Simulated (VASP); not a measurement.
# Al in VASP: single point with r2SCAN

Aim: the single point of Al with r2SCAN.

Everything below comes from runs of VASP 6.6.1. Logs are shortened: lines on timing, memory, paths and dates and some standing lists are left out, and cuts for length are marked.

**1. The cell of the first run**

The typed cell holds 1 atom: a = 2.782 Å, b = 2.782 Å, c = 3.213 Å, α = 54.73°, β = 54.73°, γ = 70.53°.

This isn't the form of Al at room conditions, which is fcc.

**2. Single point, r2SCAN**

Contents of POSCAR:

```
Al
1.0
    0.0000000000      2.2719551060      1.6062722599
    2.2719551060      0.0000000000      1.6062722599
    2.2719551060      2.2719551060      0.0000000000
Al
1
Direct
    0.0000000000      0.0000000000      0.0000000000
```

Contents of INCAR.step1:

```
  PREC = Accurate
  ENCUT = 520
  ISMEAR = 0
  SIGMA = 0.2
  LREAL = False
  LASPH = True
  NELM = 60
  NBANDS = 8
  GGA = PE
  ALGO = Normal
  EDIFF = 1E-4
  LWAVE = True
  LCHARG = False
```

Contents of INCAR.step2:

```
  PREC = Accurate
  ENCUT = 520
  EDIFF = 1E-6
  ISMEAR = 0
  SIGMA = 0.2
  LREAL = False
  LASPH = True
  NELM = 60
  ALGO = Normal
  ISIF = 2
  LWAVE = False
  LCHARG = False
  METAGGA = R2SCAN
  LMIXTAU = True
  NBANDS = 8
  ISTART = 1
```

Contents of KPOINTS:

```
Automatic mesh
0
Gamma
  22 22 22
```

Potentials or basis: VASP PAW PBE potentials, release 64 (Al).

Started as:

```sh
cat potpaw_PBE.64/Al/POTCAR > POTCAR
cp INCAR.step1 INCAR
mpirun -np 1 vasp_std > vasp.out
cp INCAR.step2 INCAR
mpirun -np 1 vasp_std > vasp.out
```

OUTCAR:

```text
PREC = Accurate
   ENCUT = 520
   EDIFF = 1E-6
   ISMEAR = 0
   LREAL = False
   LASPH = True
   NELM = 60
   ISIF = 2
   METAGGA = R2SCAN
   ISTART = 1

 ion  position               nearest neighbor table
   1  0.000  0.000  0.000-

  LATTYP: Found a body centered tetragonal cell.
 ALAT       =     3.2130297240
 C/A-ratio  =     0.9998489886

  Lattice vectors:

 A1 = (   0.0000000000,  -2.2719551060,  -1.6062722599)
 A2 = (   0.0000000000,   2.2719551060,  -1.6062722599)
 A3 = (   2.2719551060,   0.0000000000,   1.6062722599)

Analysis of symmetry for initial positions (statically):
=====================================================================
 Subroutine PRICEL returns:
 Original cell was already a primitive cell.

 Routine SETGRP: Setting up the symmetry group for a
 body centered tetragonal supercell.

 Subroutine GETGRP returns: Found 16 space group operations
 (whereof 16 operations were pure point group operations)
 out of a pool of 16 trial point group operations.

The static configuration has the point symmetry D_4h.

Analysis of symmetry for dynamics (positions and initial velocities):
=====================================================================
 Subroutine PRICEL returns:
 Original cell was already a primitive cell.

 Routine SETGRP: Setting up the symmetry group for a
 body centered tetragonal supercell.

 Subroutine GETGRP returns: Found 16 space group operations
 (whereof 16 operations were pure point group operations)
 out of a pool of 16 trial point group operations.

The dynamic configuration has the point symmetry D_4h.

 Subroutine INISYM returns: Found 16 space group operations
 (whereof 16 operations are pure point group operations),
 and found     1 'primitive' translations

----------------------------------------------------------------------------------------

                                     Primitive cell

  volume of cell :      16.5824

  direct lattice vectors                    reciprocal lattice vectors
     0.000000000  2.271955106  1.606272260    -0.220074771  0.220074771  0.311279733
     2.271955106  0.000000000  1.606272260     0.220074771 -0.220074771  0.311279733
     2.271955106  2.271955106  0.000000000     0.220074771  0.220074771 -0.311279733

  length of vectors
     2.782425305  2.782425305  3.213029724     0.440182782  0.440182782  0.440182782

  position of ions in fractional coordinates (direct lattice)
     0.000000000  0.000000000  0.000000000
[... 78 lines left out ...]
   EDIFFG = 0.1E-04   stopping-criterion for IOM
   NSW    =      0    number of steps for IOM
   IBRION =     -1    ionic relax: 0-MD 1-quasi-New 2-CG
   NFREE  =      0    steps in history (QN), initial steepest desc. (CG)
   ISIF   =      2    stress and relaxation
   ISYM   =      2    0-nonsym 1-usesym 2-fastsym
   POTIM  = 0.5000    time-step for ionic-motion
   TEBEG  =    0.0;   TEEND  =   0.0 temperature during run
   PSTRESS=    0.0 pullay stress
   NELECT =       3.0000    total number of electrons
   NUPDOWN=      -1.0000    fix difference up-down
   EMIN   =  10.00;   EMAX   =-10.00  energy-range for DOS
   EFERMI =   0.00;   METHOD = LEGACY
   ISMEAR =     0;   SIGMA  =   0.20  broadening in eV -4-tet -1-fermi 0-gaus
   EFERMI_NEDOS =   21; number of points for ismear=-14 and -15
   IALGO  =     38    algorithm
   IMIX   =      4    mixing-type and parameters
     AMIX     =   0.40;   BMIX     =  1.00
     AMIX_MAG =   1.60;   BMIX_MAG =  1.00
  volume/ion in A,a.u.               =      16.58       111.90
  Fermi-wavevector in a.u.,A,eV,Ry     =   0.925903  1.749704 11.664236  0.857297
  Thomas-Fermi vector in A             =   2.051808
   LORBIT       =      0    0 simple, 1 ext, 2 COOP (PROOUT), +10 PAW based schemes
   METAGGA = R2SCAN    functional components
   LHFCALC =     F    Hartree Fock is set to
   AEXX    =    0.0000 exact exchange contribution
   IVDW    =     0    specifies the selected vdW correction
   LEPSILON=     F    determine dielectric tensor
   LRPA    =     F    only Hartree local field effects (RPA)
 non-spin polarized calculation
 Gauss-broadening in eV      SIGMA  =   0.20
  energy-cutoff  :      520.00
  volume of cell :       16.58
 maximum number of plane-waves:       466
 NGX is ok and might be reduce to    24

 number of electron       3.0000000 magnetization

 Free energy of the ion-electron system (eV)
  ---------------------------------------------------
  ext. energy  EPLUGINS =         0.00000000
  ---------------------------------------------------
  free energy    TOTEN  =        -6.62614272 eV

  energy without entropy =       -6.61869742  energy(sigma->0) =       -6.62242007

 E-fermi :   7.9921     XC(G=0): -10.9051

 val. band max:        7.9717811932   @ k =  -0.4091   0.2273   0.0000
 cond. band min:       8.0308484827   @ k =   0.5000   0.0909   0.3636
 fundamental gap:      0.0590672895
 Fermi energy:         7.9921072706

 k-point     1 :       0.0000    0.0000    0.0000
  band No.  band energies     occupation
      1      -3.8458      2.00000
      2      21.9824      0.00000
      3      21.9862      0.00000
      4      21.9862      0.00000
      5      23.8156      0.00000
      6      23.8157      0.00000
      7      23.8173      0.00000
      8      25.2026      0.00000
[... 243 lines left out ...]
 k-point    24 :      -0.4545    0.0455    0.0000
  band No.  band energies     occupation
      1       2.3737      2.00000
      2       5.1203      2.00000
      3      15.5838      0.00000
      4      18.0131      0.00000
      5      18.0454      0.00000
      6      20.9017      0.00000
      7      28.2106      0.00000
      8      30.3998      0.00000

 [... further k-points ...]

------------------------ aborting loop because EDIFF is reached ----------------------------------------

  FORCE on cell =-STRESS in cart. coord.  units (eV):
  Direction    XX          YY          ZZ          XY          YZ          ZX
  --------------------------------------------------------------------------------------
  -------------------------------------------------------------------------------------
  Total       -0.2158440     -0.2158440     -0.2162979      0.0000000     -0.0000000     -0.0000000
  in kB      -20.8546068    -20.8546068    -20.8984591      0.0000000     -0.0000000     -0.0000000
  external PRESSURE =     -20.8692242 kB  Pullay stress =       0.0000000 kB

 VOLUME and BASIS-vectors are now :
 -----------------------------------------------------------------------------
  energy-cutoff  :      520.00
  volume of cell :       16.58
      direct lattice vectors                 reciprocal lattice vectors
     0.000000000  2.271955106  1.606272260    -0.220074771  0.220074771  0.311279733
     2.271955106  0.000000000  1.606272260     0.220074771 -0.220074771  0.311279733
     2.271955106  2.271955106  0.000000000     0.220074771  0.220074771 -0.311279733

 POSITION                                       TOTAL-FORCE (eV/Angst)
 -----------------------------------------------------------------------------------
      0.00000      0.00000      0.00000         0.000000      0.000000     -0.000000
 -----------------------------------------------------------------------------------
    total drift:                                0.000000      0.000000      0.000000

  FREE ENERGIE OF THE ION-ELECTRON SYSTEM (eV)
  ---------------------------------------------------
  free  energy   TOTEN  =        -6.6261427163 eV

  energy  without entropy=       -6.6186974237  energy(sigma->0) =       -6.62242007
```

OSZICAR.step1:

```text
N       E                     dE             d eps       ncg     rms          rms(c)
DAV:   1    -0.228698427740E+01   -0.22870E+01   -0.86634E+02 13408   0.205E+02
DAV:   2    -0.367066210770E+01   -0.13837E+01   -0.13325E+01 18528   0.184E+01
DAV:   3    -0.367786831908E+01   -0.72062E-02   -0.72013E-02 16640   0.150E+00
DAV:   4    -0.367788800209E+01   -0.19683E-04   -0.19683E-04 19192   0.701E-02
DAV:   5    -0.367788807417E+01   -0.72075E-07   -0.72305E-07 17088   0.295E-03    0.124E+00
DAV:   6    -0.366357557407E+01    0.14313E-01   -0.19900E-03 14792   0.202E-01    0.714E-01
DAV:   7    -0.365361568142E+01    0.99599E-02   -0.59085E-03 14608   0.326E-01    0.139E-01
DAV:   8    -0.365360904088E+01    0.66405E-05   -0.20676E-05 16808   0.313E-02
   1 F= -.36536090E+01 E0= -.36496647E+01  d E =-.788868E-02
```

Wall time 3.9 min (1 thread of AMD EPYC 9R45 (Zen 5), shared host); peak memory 0.18 GiB.

Results:

- Free energy: -6.6261 eV
- Pressure: -2.1 GPa
- Band gap on the k mesh: zero (an odd number of electrons rules out a gap without spin polarisation)

Caveat: the PAW data sets were made with another functional, which shifts forces and pressure a little.

The gap in the log of VASP goes by the Fermi energy; the results here count the filled bands.